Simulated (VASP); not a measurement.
Input of a VASP 6.6.1 run:

Contents of INCAR:

```
  PREC = Accurate
  ENCUT = 500
  EDIFF = 1E-6
  ISMEAR = 0
  SIGMA = 0.1
  LREAL = False
  LASPH = True
  NELM = 120
  ALGO = Normal
  ISIF = 2
  LWAVE = False
  LCHARG = True
  LELF = True
  LVHAR = True
  NBANDS = 13
  GGA_COMPAT = False
```

Contents of KPOINTS:

```
Automatic mesh
0
Gamma
  14 14 14
```

The input POSCAR:

```
Pb
1.0
    0.0000000000      2.4411369348      2.4411369348
    2.4411369348      0.0000000000      2.4411369348
    2.4411369348      2.4411369348      0.0000000000
Pb
1
Direct
    0.0000000000      0.0000000000      0.0000000000
```

Potentials or basis: VASP PAW LDA potentials, release 64 (Pb_d).

Command:

```console
$ cat potpaw_LDA.64/Pb_d/POTCAR > POTCAR
$ mpirun -np 1 vasp_std > vasp.out
```

(1) Estimate the band gap on the k mesh.

(2) What does it give for the pressure?

Answers

(1) zero (bands 7 and 8 overlap by 9.31 eV).

(2) 0.1 GPa.

Caveat: spin-orbit coupling is left out, which moves the levels of the heavy elements.

Time and hardware: the LDA single point behind this took 24 s of wall time on one MPI rank of Intel Xeon 8481C. The host was shared with other jobs.
